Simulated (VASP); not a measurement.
Wanted: the native input for a VASP 6.6.1 run.

- Task: single point
- Functional: PBEsol
- Potentials or basis: VASP PAW PBE potentials, release 64 (Mg, S)
- Cutoff: 600 eV
- k mesh: 8 × 8 × 8
- Occupations: gaussian, width 0.02 eV
- Spin: no spin polarisation
- Dipole correction: no
- Further INCAR settings: ALGO = Normal; EDIFF = 1e-06; NBANDS = 11

The structure of MgS lies in POSCAR:

```
MgS
1.0
    0.0000000000      2.8244326281      2.8244326281
    2.8244326281      0.0000000000      2.8244326281
    2.8244326281      2.8244326281      0.0000000000
Mg S
1 1
Direct
    0.0000000000      0.0000000000      0.0000000000
    0.2500000000      0.2500000000      0.2500000000
```

These files were run (other wordings do the same):

INCAR

```
SYSTEM = MgS
ALGO = Normal
EDIFF = 1E-6
ENCUT = 600
GGA = PS
GGA_COMPAT = .False.
ISIF = 2
ISMEAR = 0
LASPH = .True.
LCHARG = .False.
LREAL = .False.
LWAVE = .False.
NBANDS = 11
NELM = 120
PREC = Accurate
SIGMA = 0.02
```

KPOINTS

```
k-points
0
Gamma
  8 8 8
  0 0 0
```

Potentials or basis: VASP PAW PBE potentials, release 64 (Mg, S).

Launch:

```bash
$ cat potpaw_PBE.64/Mg/POTCAR potpaw_PBE.64/S/POTCAR > POTCAR
$ mpirun -np 1 vasp_std > vasp.out
```

Results of the run:

| Property | Result |
| --- | --- |
| Pressure | 0.0 GPa |
| Band gap on the k mesh | 3.33 eV |

Caveat: the PAW data sets were made with another functional, which shifts forces and pressure a little.

Run time: 17 s on 1 thread of Intel Xeon 8481C, on a shared host, peak memory 0.18 GiB.
